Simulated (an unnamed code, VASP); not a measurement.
One calculation of MgSe, two programs

```
Mg Se
1.0
     0.01700    2.98122    2.95163
     2.98122    0.01700    2.95163
     2.99822    2.99822    0.00000
Mg Se
1 1
Direct
  0.00115 0.00115 0.99885
  0.24885 0.24885 0.25115
```

Change from the starting cell: strained cell.

Alike in both runs: functional PBEsol; k mesh 6 × 6 × 6; occupations gaussian, width 0.02 eV; no spin polarisation.

The unnamed code relaxed the structure, and its values are those at the end. VASP's run is a single point on that final structure, the one shown.

|  | VASP | unnamed code |
| --- | --- | --- |
| version | VASP 6.6.1 | unnamed code |
| potentials or method | VASP PAW PBE potentials, release 64 (Mg, Se) | scalar-relativistic, plane waves, PAW |
| plane-wave cutoff (eV) | 600 | 420 |
| valence electrons in the cell | 8 | 26 |

|  | VASP | unnamed code | unnamed code less VASP |
| --- | --- | --- | --- |
| gap on the k mesh at the Fermi level (eV) | 2.48 | 2.48 | -0.002 |
| least direct gap on the mesh (eV) | 2.48 | 2.48 | -0.002 |
| pressure (GPa) | -0.1 | -0.1 | 0.00 |

VASP's potentials were made for PBE, not for PBEsol, and the unnamed code warns of the same on its side. The functional is the same, so the differences come from potentials, cutoffs and numerics. VASP's potentials hold 8 valence electrons a cell and the unnamed code's 26, so a difference there can come from the potentials and not from the codes. The unnamed code's warnings: stress scf threshold loose.

How long it took:

- unnamed code: 2 s of wall time on 4 threads of an Intel Xeon 6975P-C (Granite Rapids), started by `dft run input.yaml --threads 4 --pin off --max-ram 10240MiB --backend cpu --events-out ev --progress --plain --runs-dir out`.

Each time is that of a single run on a host shared with other jobs, which can slow it. The unnamed code's time covers its whole relaxation, of 2 steps. The unnamed code was a development build. These times show the scale of the cost.
